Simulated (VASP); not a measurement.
Input of a VASP 6.6.1 run:

The input INCAR:

```
SYSTEM = Ba
PREC = Accurate ; ENCUT = 520
EDIFF = 1E-7 ; ISMEAR = -1
SIGMA = 0.05 ; LREAL = .False.
LASPH = .True. ; NELM = 100
ALGO = Normal ; ISIF = 2
LWAVE = .False. ; LCHARG = .False.
GGA = PE ; NBANDS = 11
```

Contents of KPOINTS:

```
regular mesh
0
Gamma
  13 13 13
  0 0 0
```

POSCAR

```
Ba
1.0
    3.9499975757      0.0000000000      0.0000000000
    0.0000000000      3.9499975757      0.0000000000
    0.0000000000      0.0000000000      3.9499975757
Ba
1
Direct
    0.0000000000      0.0000000000      0.0000000000
```

Potentials or basis: VASP PAW PBE potentials, release 64 (Ba_sv).

Launch:

```console
$ cat potpaw_PBE.64/Ba_sv/POTCAR > POTCAR
$ mpirun -np 1 vasp_std > vasp.out
```

Question: Estimate the pressure.

Answer: 0.1 GPa.

Time and hardware: the PBE single point behind this took 79 s of wall time on one MPI rank of Intel Xeon 8259CL. The host was shared, so the time is rough.
